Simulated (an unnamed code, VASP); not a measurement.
**One calculation of VO2, two programs**

File INCAR:

```
SYSTEM = VO2
PREC = Accurate
ENCUT = 600
EDIFF = 1E-7
ISMEAR = -1
SIGMA = 0.05
LREAL = .False.
LASPH = .True.
NELM = 200
ALGO = Normal
ISIF = 3
LWAVE = .False.
LCHARG = .False.
ISPIN = 2
MAGMOM = 2 2 0 0 0 0
LORBIT = 11
LMAXMIX = 4
GGA = PS
IVDW = 13
IBRION = 2
NSW = 60
EDIFFG = -0.01
GGA_COMPAT = .False.
NELMIN = 4
```

The input KPOINTS:

```
Automatic mesh
0
Gamma
  6 6 9
  0 0 0
```

Contents of POSCAR:

```
VO2
1.0
    4.5072020454      0.0000000000      0.0000000000
    0.0000000000      4.5072020454      0.0000000000
    0.0000000000      0.0000000000      3.0444500000
V O
2 4
Direct
    0.5000000000      0.5000000000      0.5000000000
    0.0000000000      0.0000000000      0.0000000000
    0.2003580000      0.7996420000      0.5000000000
    0.7996420000      0.2003580000      0.5000000000
    0.7003580000      0.7003580000      0.0000000000
    0.2996420000      0.2996420000      0.0000000000
```

input.yaml

```yaml
crystal:
  lattice:
    - [4.5072020454, 0.0, 0.0]
    - [0.0, 4.5072020454, 0.0]
    - [0.0, 0.0, 3.04445]
  atoms:
    - { symbol: V, position: [0.5, 0.5, 0.5], spin: 2.0 }
    - { symbol: V, position: [0.0, 0.0, 0.0], spin: 2.0 }
    - { symbol: O, position: [0.200358, 0.799642, 0.5] }
    - { symbol: O, position: [0.799642, 0.200358, 0.5] }
    - { symbol: O, position: [0.700358, 0.700358, 0.0] }
    - { symbol: O, position: [0.299642, 0.299642, 0.0] }
hamiltonian:
  xc: pbesol
  pseudopotentials: { kind: paw }
  dispersion: d4
magnetization:
  spin_polarized: true
kpoints:
  mp_grid: { grid: [6, 6, 9] }
scf:
  occupations: { method: fermi_dirac, width: 0.05 }
output:
  forces: true
  stress: true
relax:
  f_tol: 0.01
  max_steps: 40
  cell: { stress_tol: 0.05 }
```

Alike in both runs: task relaxation of cell and atoms; functional PBEsol; dispersion D4; k mesh 6 × 6 × 9; occupations fermi-dirac, width 0.05 eV; collinear spin.

|  | VASP | unnamed code |
| --- | --- | --- |
| version | VASP 6.6.1 | unnamed code |
| potentials or method | VASP PAW PBE potentials, release 64 (V_sv, O) | unnamed-code PAW |
| plane-wave cutoff (eV) | 600 | 420 |
| valence electrons in the cell | 50 | 50 |

|  | VASP | unnamed code | unnamed code less VASP |
| --- | --- | --- | --- |
| net moment per atom (μB) | 0.33 | 0.33 | -0.001 |
| size of the moment on the site where the two differ most (μB) | 1.00 | 0.78 | -0.220 |
| relaxed volume (Å³/atom) | 9.54 | 9.52 | -0.018 |
| relaxed length of the cell vector where the two differ most in proportion (Å) | 2.800 | 2.794 | -0.0053 |

VASP's potentials were made for PBE, not for PBEsol. Site moments also hang on the region over which each program counts them.

Noted on the unnamed code's run: the plane-wave basis is chosen anew once the cell has moved, so the energies of steps on either side of that aren't comparable.

Time and hardware:

|  | VASP | unnamed code |
| --- | --- | --- |
| wall time | not given | 233 s |
| run on | 1 core | 2 threads |
| processor | virtual AMD Turin | Intel Xeon at 2.5 GHz (Skylake/Cascade Lake) |
| launch command | `mpirun -np 1 vasp_std > vasp.out` | `dft run input.yaml --threads 2 --pin off --max-ram 5120MiB --backend cpu --events-out ev --progress --plain --runs-dir out` |

Each run was timed once on a shared host, so it is rough. The unnamed code's time covers its whole relaxation, of 8 steps. The unnamed code was a development build.
